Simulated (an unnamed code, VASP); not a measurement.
## Ti4C3: VASP beside the unnamed code

Contents of INCAR:

```
SYSTEM = Ti4C3
PREC = Accurate
ENCUT = 520
EDIFF = 1E-6
ISMEAR = 0
SIGMA = 0.1
LREAL = .FALSE.
LASPH = .TRUE.
NELM = 150
ALGO = Normal
ISIF = 2
LWAVE = .FALSE.
LCHARG = .FALSE.
ISPIN = 2
MAGMOM = 1 1 1 1 0 0 0
LORBIT = 11
LMAXMIX = 4
GGA = PE
NBANDS = 43
```

KPOINTS

```
Automatic mesh
0
G
  4 4 4
  0 0 0
```

The input POSCAR:

```
Ti4C3
1.0
    4.3103396498      0.0000000000      0.0000000000
    0.0000000000      4.3103396498      0.0000000000
    0.0000000000      0.0000000000      4.3103396498
Ti C
4 3
Direct
    0.0000000000      0.0000000000      0.0000000000
    0.0000000000      0.5000000000      0.5000000000
    0.5000000000      0.0000000000      0.5000000000
    0.5000000000      0.5000000000      0.0000000000
    0.5000000000      0.0000000000      0.0000000000
    0.0000000000      0.5000000000      0.0000000000
    0.0000000000      0.0000000000      0.5000000000
```

Input for the unnamed code:

```yaml
crystal:
  lattice:
    - [4.3103396498, 0.0, 0.0]
    - [0.0, 4.3103396498, 0.0]
    - [0.0, 0.0, 4.3103396498]
  atoms:
    - { symbol: Ti, position: [0.0, 0.0, 0.0], spin: 1.0 }
    - { symbol: Ti, position: [0.0, 0.5, 0.5], spin: 1.0 }
    - { symbol: Ti, position: [0.5, 0.0, 0.5], spin: 1.0 }
    - { symbol: Ti, position: [0.5, 0.5, 0.0], spin: 1.0 }
    - { symbol: C, position: [0.5, 0.0, 0.0] }
    - { symbol: C, position: [0.0, 0.5, 0.0] }
    - { symbol: C, position: [0.0, 0.0, 0.5] }
basis:
  ecutwfc: 420
kpoints:
  mp_grid: { grid: [4, 4, 4] }
hamiltonian:
  xc: pbe
scf:
  occupations: { method: gaussian, width: 0.1 }
  lower_state_search: "off"
output:
  forces: true
  stress: true
  eigenvalues: true
  populations: true
magnetization:
  spin_polarized: true
```

Alike in both runs: task single point; functional PBE; k mesh 4 × 4 × 4; occupations gaussian, width 0.1 eV; collinear spin.

```csv
,VASP,unnamed code
version,VASP 6.6.1,unnamed code
potentials or method,"VASP PAW PBE potentials, release 64 (Ti_sv, C)","scalar-relativistic, plane waves, PAW"
plane-wave cutoff (eV),520,420
valence electrons in the cell,60,60
```

```tsv
	VASP	unnamed code	unnamed code less VASP
gap on the k mesh at the Fermi level (eV)	none	none	-
pressure (GPa)	0.1	-0.1	-0.18
net moment per atom (μB)	0.00	0.00	0.000
```

A gap of «none» marks a metal or a gap that the smearing closes. The unnamed code's warnings: seeded moment not kept.

The k mesh is coarse, so the values compare programs but aren't converged.

Time and hardware:

|  | VASP | unnamed code |
| --- | --- | --- |
| wall time | not given | 3.5 s |
| run on | 1 core | 1 thread |
| processor | Intel Xeon 8259CL | Intel Xeon 6975P-C (Granite Rapids) |
| launch command | `mpirun -np 1 vasp_std > vasp.out` | `dft run input.yaml --threads 1 --pin off --max-ram 2048MiB --backend cpu --events-out ev --progress --plain --runs-dir out` |

Each run was timed once on a shared host, so it is rough. A run may also have computed things that aren't shown. The unnamed code was a development build.
